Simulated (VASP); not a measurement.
# TiSi (Amm2) in VASP: settings compared

The runs below take TiSi through relaxation of cell and atoms, with PBEsol, r2SCAN+D4.

All numbers are computed with VASP 6.6.1; they aren't measurements. Logs are shortened: lines on timing, memory, paths and dates and some standing lists are left out, and cuts for length are marked.

### Step 1. The cell of the first run

It takes space group Amm2 (No. 38, orthorhombic). Conventional cell: a = 3.799 Å, b = 3.613 Å, c = 4.279 Å, α = 90.00°, β = 90.00°, γ = 90.00°. Ti (site symmetry mm2) has 8 Si at 2.62 to 2.90 Å and 8 Ti at 2.80 to 3.80 Å within 3.8 Å. Si (site symmetry mm2) has 8 Ti at 2.62 to 2.90 Å and 8 Si at 2.80 to 3.80 Å within 3.8 Å.

### Step 2. Relaxation of cell and atoms, PBEsol

INCAR reads:

```
  PREC = Accurate
  ENCUT = 500
  EDIFF = 1E-7
  ISMEAR = 1
  SIGMA = 0.2
  LREAL = F
  LASPH = T
  NELM = 120
  ALGO = Normal
  ISIF = 3
  LWAVE = F
  LCHARG = F
  GGA = PS
  IBRION = 2
  NSW = 80
  EDIFFG = -0.01
  GGA_COMPAT = F
  NELMIN = 4
```

KPOINTS reads:

```
Automatic mesh
0
Gamma
  4 5 5
  0.5 0 0
```

POSCAR reads:

```
TiSi
1.0
    3.7989490000      0.0000000000      0.0000000000
    0.0000000000      1.8066970000      2.1394810000
    0.0000000000     -1.8066970000      2.1394810000
Ti Si
1 1
Direct
    0.0000000000      0.0448360000      0.0448360000
    0.5000000000      0.5566640000      0.5566640000
```

Potentials or basis: VASP PAW PBE potentials, release 64 (Ti_sv, Si).

Run with:

```
> cat potpaw_PBE.64/Ti_sv/POTCAR potpaw_PBE.64/Si/POTCAR > POTCAR
> mpirun -np 1 vasp_std > vasp.out
```

OUTCAR:

```text
PREC = Accurate
   ENCUT = 500
   EDIFF = 1E-7
   ISMEAR = 1
   LREAL = F
   LASPH = T
   NELM = 120
   ISIF = 3
   GGA = PS
   IBRION = 2
   NSW = 80
   EDIFFG = -0.01
   NELMIN = 4

 ion  position               nearest neighbor table
   1  0.000  0.045  0.045-   2 2.62   2 2.62   2 2.62   2 2.62   2 2.82   2 2.82   2 2.90   2 2.90

   2  0.500  0.557  0.557-   1 2.62   1 2.62   1 2.62   1 2.62   1 2.82   1 2.82   1 2.90   1 2.90

  LATTYP: Found a base centered orthorhombic cell.
 ALAT       =     3.6133940000
 B/A-ratio  =     1.1841946934
 C/A-ratio  =     1.0513519976

  Lattice vectors:

 A1 = (   0.0000000000,   1.8066970000,  -2.1394810000)
 A2 = (   0.0000000000,   1.8066970000,   2.1394810000)
 A3 = (   3.7989490000,   0.0000000000,   0.0000000000)

Analysis of symmetry for initial positions (statically):
=====================================================================
 Subroutine PRICEL returns:
 Original cell was already a primitive cell.

 Routine SETGRP: Setting up the symmetry group for a
 base centered orthorhombic supercell.

 Subroutine GETGRP returns: Found  4 space group operations
 (whereof  4 operations were pure point group operations)
 out of a pool of  8 trial point group operations.

The static configuration has the point symmetry C_2v.

Analysis of symmetry for dynamics (positions and initial velocities):
=====================================================================
 Subroutine PRICEL returns:
 Original cell was already a primitive cell.

 Routine SETGRP: Setting up the symmetry group for a
 base centered orthorhombic supercell.

 Subroutine GETGRP returns: Found  4 space group operations
 (whereof  4 operations were pure point group operations)
 out of a pool of  8 trial point group operations.

The dynamic configuration has the point symmetry C_2v.

 Subroutine INISYM returns: Found  4 space group operations
 (whereof  4 operations are pure point group operations),
 and found     1 'primitive' translations

----------------------------------------------------------------------------------------

                                     Primitive cell

  volume of cell :      29.3689

  direct lattice vectors                    reciprocal lattice vectors
     3.798949000  0.000000000  0.000000000     0.263230699  0.000000000  0.000000000
     0.000000000  1.806697000  2.139481000     0.000000000  0.276748121  0.233701538
     0.000000000 -1.806697000  2.139481000     0.000000000 -0.276748121  0.233701538
[... 81 lines left out ...]
   IBRION =      2    ionic relax: 0-MD 1-quasi-New 2-CG
   NFREE  =      1    steps in history (QN), initial steepest desc. (CG)
   ISIF   =      3    stress and relaxation
   ISYM   =      2    0-nonsym 1-usesym 2-fastsym
   POTIM  = 0.5000    time-step for ionic-motion
   TEBEG  =    0.0;   TEEND  =   0.0 temperature during run
   PSTRESS=    0.0 pullay stress
   NELECT =      16.0000    total number of electrons
   NUPDOWN=      -1.0000    fix difference up-down
   EMIN   =  10.00;   EMAX   =-10.00  energy-range for DOS
   EFERMI =   0.00;   METHOD = LEGACY
   ISMEAR =     1;   SIGMA  =   0.20  broadening in eV -4-tet -1-fermi 0-gaus
   EFERMI_NEDOS =   21; number of points for ismear=-14 and -15
   IALGO  =     38    algorithm
   IMIX   =      4    mixing-type and parameters
     AMIX     =   0.40;   BMIX     =  1.00
     AMIX_MAG =   1.60;   BMIX_MAG =  1.00
  volume/ion in A,a.u.               =      14.68        99.10
  Fermi-wavevector in a.u.,A,eV,Ry     =   1.337065  2.526686 24.323706  1.787742
  Thomas-Fermi vector in A             =   2.465642
   LORBIT       =      0    0 simple, 1 ext, 2 COOP (PROOUT), +10 PAW based schemes
   GGA     = PS    functional components
   LHFCALC =     F    Hartree Fock is set to
   AEXX    =    0.0000 exact exchange contribution
   IVDW    =     0    specifies the selected vdW correction
   LEPSILON=     F    determine dielectric tensor
   LRPA    =     F    only Hartree local field effects (RPA)
 conjugate gradient relaxation of ions
 non-spin polarized calculation
 Methfessel and Paxton  Order N= 1 SIGMA  =   0.20
  energy-cutoff  :      500.00
  volume of cell :       29.37
 maximum number of plane-waves:       761
 NGX is ok and might be reduce to    28
   NGX = 13   NGY = 11   NGZ = 11

--------------------------------------- Ionic step        1  -------------------------------------------

 number of electron      16.0000004 magnetization

 Free energy of the ion-electron system (eV)
  ---------------------------------------------------
  ext. energy  EPLUGINS =         0.00000000
  ---------------------------------------------------
  free energy    TOTEN  =       -15.26064658 eV

  energy without entropy =      -15.25469606  energy(sigma->0) =      -15.25866307

 E-fermi :   9.8432     XC(G=0): -11.8185

 val. band max:        9.7978037954   @ k =   0.3750  -0.2000   0.2000
 cond. band min:       9.8743717450   @ k =   0.1250   0.4000   0.2000
 fundamental gap:      0.0765679497
 Fermi energy:         9.8431694624

 k-point     1 :       0.1250    0.0000    0.0000
  band No.  band energies     occupation
      1     -46.5320      2.00000
      2     -23.0562      2.00000
      3     -22.6429      2.00000
      4     -22.5040      2.00000
      5      -1.5501      2.00000
      6       6.5625      2.00000
      7       8.9325      2.00000
      8       9.1175      2.00000
      9      11.3423     -0.00000
     10      12.1767     -0.00000
     11      12.7685     -0.00000
     12      15.5165      0.00000
[... 354 lines left out ...]
  FREE ENERGIE OF THE ION-ELECTRON SYSTEM (eV)
  ---------------------------------------------------
  free  energy   TOTEN  =       -15.2730632813 eV

  energy  without entropy=      -15.2651512259  energy(sigma->0) =      -15.27042593

[... ionic steps 4 to 10 ...]

--------------------------------------- Ionic step       11  -------------------------------------------

 number of electron      16.0000001 magnetization

------------------------ aborting loop because EDIFF is reached ----------------------------------------
[... 67 lines left out ...]
--------------------------------------- Ionic step       13  -------------------------------------------

 number of electron      16.0000001 magnetization

 Free energy of the ion-electron system (eV)
  ---------------------------------------------------
  ext. energy  EPLUGINS =         0.00000000
  ---------------------------------------------------
  free energy    TOTEN  =       -15.27615671 eV

  energy without entropy =      -15.26648352  energy(sigma->0) =      -15.27293231

 E-fermi :  10.0322     XC(G=0): -11.9244

 val. band max:       10.0318856037   @ k =   0.1250   0.4000   0.2000
 cond. band min:      10.0375348853   @ k =   0.3750  -0.2000   0.2000
 fundamental gap:      0.0056492816
 Fermi energy:        10.0321597453

 k-point     1 :       0.1250    0.0000    0.0000
  band No.  band energies     occupation
      1     -46.2198      2.00000
      2     -22.7380      2.00000
      3     -22.3415      2.00000
      4     -22.2059      2.00000
      5      -1.3558      2.00000
      6       6.8899      2.00000
      7       9.1841      2.00000
      8       9.5496      2.00339
      9      11.5469     -0.00000
     10      12.4878     -0.00000
     11      12.9631     -0.00000
     12      15.7797      0.00000
[... 282 lines left out ...]
  FREE ENERGIE OF THE ION-ELECTRON SYSTEM (eV)
  ---------------------------------------------------
  free  energy   TOTEN  =       -15.2761567087 eV

  energy  without entropy=      -15.2664835249  energy(sigma->0) =      -15.27293231

 reached required accuracy - stopping structural energy minimisation
```

OSZICAR:

```text
N       E                     dE             d eps       ncg     rms          rms(c)
DAV:   1     0.962594338096E+02    0.96259E+02   -0.73355E+03   432   0.142E+03
DAV:   2    -0.901494856007E+01   -0.10527E+03   -0.10119E+03   440   0.348E+02
DAV:   3    -0.167089344244E+02   -0.76940E+01   -0.73090E+01   712   0.813E+01
[... 128 lines left out ...]
DAV:   4    -0.152761542818E+02    0.68479E-05   -0.56032E-05   644   0.808E-02    0.136E-02
DAV:   5    -0.152761563080E+02   -0.20262E-05   -0.66822E-06   524   0.310E-02    0.476E-03
DAV:   6    -0.152761568407E+02   -0.53265E-06   -0.34499E-06   664   0.138E-02    0.328E-03
DAV:   7    -0.152761566857E+02    0.15495E-06   -0.29148E-07   444   0.679E-03    0.514E-04
DAV:   8    -0.152761567087E+02   -0.22987E-07   -0.11486E-08   232   0.126E-03
  13 F= -.15276157E+02 E0= -.15272932E+02  d E =-.372460E-04
```

It took 62 s on 1 thread of Intel Xeon (Emerald Rapids), shared host; peak memory 0.13 GiB.

What came out:

```yaml
Free_energy: -15.2762 eV
Relaxed_volume: 14.35 Å³/atom
Relaxed_cell: a = 3.718 Å, b = 2.802 Å, c = 2.802 Å, α = 79.55°, β = 90.00°, γ = 90.00°
Space_group_after_relaxing_to_0.1_Å: Cmmm (No. 65)
Energy_gained_by_relaxing: 7.8 meV/atom
Ionic_steps: 13
Pressure_after_relaxing: 0.0 GPa
Band_gap_on_the_k_mesh: zero (bands 8 and 9 overlap by 0.86 eV)
```

The path:
| step | energy change (eV) | largest force (eV/Å) | pressure (GPa) | volume (Å³) |
| --- | --- | --- | --- | --- |
| 1 | 0.0000 | 0.0592 | -3.65 | 29.37 |
| 2 | -0.0053 | 0.0655 | 3.95 | 27.96 |
| 3 | -0.0124 | 0.0632 | 0.50 | 28.56 |
| 4 | -0.0142 | 0.0540 | 0.21 | 28.65 |
| 5 | -0.0146 | 0.0458 | -0.05 | 28.73 |
| 6 | -0.0146 | 0.0463 | -0.05 | 28.73 |
| 7 | -0.0149 | 0.0394 | -0.02 | 28.72 |
| 8 | -0.0153 | 0.0185 | 0.08 | 28.69 |
| 9 | -0.0154 | 0.0082 | 0.14 | 28.68 |
| 10 | -0.0154 | 0.0023 | -0.39 | 28.78 |
| 11 | -0.0155 | 0.0023 | -0.15 | 28.73 |
| 12 | -0.0155 | 0.0028 | 0.15 | 28.67 |
| 13 | -0.0155 | 0.0003 | 0.01 | 28.70 |

Final structure:
```
CELL_PARAMETERS angstrom
3.71812 0.00000 0.00000
0.00000 1.79250 2.15326
0.00000 -1.79250 2.15326
ATOMIC_POSITIONS crystal
Ti 0.00000 0.05078 0.05078
Si 0.50000 0.55072 0.55072
```

Caveat: the k points lie up to 0.46 Å⁻¹ apart in the final cell, too coarse for converged energies and pressures of a metal; the PAW data sets were made with another functional, which shifts forces and pressure a little.

### Step 3. Relaxation of cell and atoms, r2SCAN+D4

POSCAR is that of step 2.

INCAR.step1 reads:

```
ALGO     = Normal         # electronic algorithm
EDIFF    = 1E-5           # SCF threshold, eV
EDIFFG   = -0.005         # ionic threshold
ENCUT    = 550            # plane-wave cutoff, eV
GGA      = PE             # functional
GGA_COMPAT= False        
IBRION   = 2              # ionic algorithm
ISIF     = 3              # what is computed and relaxed
ISMEAR   = 1              # smearing method
LASPH    = True           # aspherical terms in the spheres
LCHARG   = False          # write CHGCAR
LREAL    = False          # projectors in reciprocal space
LWAVE    = True           # write WAVECAR
NELM     = 120            # most SCF steps
NELMIN   = 4            
NSW      = 100            # ionic steps
PREC     = Accurate       # precision mode
SIGMA    = 0.2            # smearing width, eV
```

INCAR.step2 reads:

```
ALGO     = Normal         # electronic algorithm
EDIFF    = 1E-7           # SCF threshold, eV
EDIFFG   = -0.01          # ionic threshold
ENCUT    = 550            # plane-wave cutoff, eV
GGA_COMPAT= False        
IBRION   = 2              # ionic algorithm
ISIF     = 3              # what is computed and relaxed
ISMEAR   = 1              # smearing method
ISTART   = 1            
IVDW     = 13             # dispersion correction
LASPH    = True           # aspherical terms in the spheres
LCHARG   = False          # write CHGCAR
LMIXTAU  = True         
LREAL    = False          # projectors in reciprocal space
LWAVE    = False          # write WAVECAR
METAGGA  = R2SCAN         # meta-GGA
NELM     = 120            # most SCF steps
NELMIN   = 4            
NSW      = 80             # ionic steps
PREC     = Accurate       # precision mode
SIGMA    = 0.2            # smearing width, eV
VDW_A1   = 0.51559235   
VDW_A2   = 5.77342911   
VDW_S6   = 1.0          
VDW_S8   = 0.6018749
```

KPOINTS is that of step 2.

Potentials or basis: VASP PAW PBE potentials, release 64 (Ti_sv, Si).

Run with:

```
> cat potpaw_PBE.64/Ti_sv/POTCAR potpaw_PBE.64/Si/POTCAR > POTCAR
> cp INCAR.step1 INCAR
> mpirun -np 1 vasp_std > vasp.out
> cp INCAR.step2 INCAR
> mpirun -np 1 vasp_std > vasp.out
```

It took 7.4 min on 1 thread of Intel Xeon 8481C, shared host; peak memory 0.16 GiB.

Results (log left out):

| Property | Result |
| --- | --- |
| Free energy | -22.9800 eV |
| Relaxed volume | 14.54 Å³/atom |
| Relaxed cell | a = 3.721 Å, b = 2.819 Å, c = 2.819 Å, α = 79.58°, β = 90.00°, γ = 90.00° |
| Space group after relaxing (to 0.1 Å) | Cmmm (No. 65) |
| Energy gained by relaxing | 4.8 meV/atom |
| Ionic steps | 13 |
| Pressure after relaxing | 0.0 GPa |
| Band gap on the k mesh | zero (bands 8 and 9 overlap by 0.91 eV) |
| Dispersion energy per atom | -0.122 eV |

Stress tensor (GPa, compression positive):
```
-0.02  0.00  0.00
 0.00  0.03  0.00
 0.00  0.00 -0.07
```

Step by step:
| step | energy change (eV) | largest force (eV/Å) | pressure (GPa) | volume (Å³) |
| --- | --- | --- | --- | --- |
| 1 | 0.0000 | 0.0701 | -2.03 | 29.37 |
| 2 | -0.0041 | 0.0712 | 2.30 | 28.58 |
| 3 | -0.0057 | 0.0711 | 0.73 | 28.85 |
| 4 | -0.0079 | 0.0599 | 0.33 | 28.97 |
| 5 | -0.0088 | 0.0451 | -0.17 | 29.13 |
| 6 | -0.0088 | 0.0469 | -0.12 | 29.11 |
| 7 | -0.0091 | 0.0368 | 0.06 | 29.08 |
| 8 | -0.0093 | 0.0229 | 0.31 | 29.04 |
| 9 | -0.0095 | 0.0147 | 0.03 | 29.09 |
| 10 | -0.0095 | 0.0071 | -0.24 | 29.14 |
| 11 | -0.0095 | 0.0093 | -0.17 | 29.12 |
| 12 | -0.0096 | 0.0045 | -0.09 | 29.10 |
| 13 | -0.0096 | 0.0006 | -0.02 | 29.08 |

Final structure:
```
Ti Si
1.0
     3.72137    0.00000    0.00000
     0.00000    1.80404    2.16612
     0.00000   -1.80404    2.16612
Ti Si
1 1
Direct
  0.00000 0.05080 0.05080
  0.50000 0.55070 0.55070
```

Levels at points of the mesh, in eV from the Fermi level:
| k point | band 5 | band 6 | band 7 | band 8 | band 9 | band 10 | band 11 | band 12 |
| --- | --- | --- | --- | --- | --- | --- | --- | --- |
| (0.12, 0.00, 0.00) | -12.02 | -3.33 | -0.95 | -0.51 | 1.59 | 2.71 | 3.23 | 5.91 |

Caveat: the k points lie up to 0.45 Å⁻¹ apart in the final cell, too coarse for converged energies and pressures of a metal; the PAW data sets were made with another functional, which shifts forces and pressure a little.

The gap in the log of VASP goes by the Fermi energy; the results here count the filled bands.